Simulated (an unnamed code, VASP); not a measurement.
# Ga3Se: VASP beside the unnamed code

```
CELL_PARAMETERS angstrom
4.43246 0.00000 0.00000
0.00000 4.43246 0.00000
0.00000 0.00000 4.43246
ATOMIC_POSITIONS crystal
Ga 0.00000 0.50000 0.50000
Ga 0.50000 0.00000 0.50000
Ga 0.50000 0.50000 0.00000
Se 0.00000 0.00000 0.00000
```

Alike in both runs: task relaxation of cell and atoms; functional PBE; k mesh 10 × 10 × 10; occupations gaussian, width 0.1 eV; no spin polarisation.

|  | VASP | unnamed code |
| --- | --- | --- |
| version | VASP 6.6.1 | unnamed code |
| potentials or method | VASP PAW PBE potentials, release 64 (Ga_d, Se) | scalar-relativistic, plane waves, PAW |
| plane-wave cutoff (eV) | 600 | 420 |
| valence electrons in the cell | 45 | 55 |

|  | VASP | unnamed code | unnamed code less VASP |
| --- | --- | --- | --- |
| gap on the k mesh at the Fermi level, each at its own relaxed structure (eV) | none | none | - |
| relaxed volume (Å³/atom) | 21.44 | 21.42 | -0.017 |
| relaxed length of the cell vector where the two differ most in proportion (Å) | 4.410 | 4.408 | -0.0012 |

A gap of «none» marks a metal or a gap that the smearing closes. VASP's potentials hold 45 valence electrons a cell and the unnamed code's 55, so a difference there can come from the potentials and not from the codes.

Time and hardware:

- unnamed code: 38 s of wall time on 1 thread of an Intel Xeon at 2.7 GHz, started by `dft run input.yaml --threads 1 --pin off --max-ram 2560MiB --backend cpu --events-out ev --progress --plain --runs-dir out`.

Each time is that of a single run on a host shared with other jobs, which can slow it. The unnamed code's time covers its whole relaxation, of 4 steps. The unnamed code was a development build. These times show the scale of the cost.
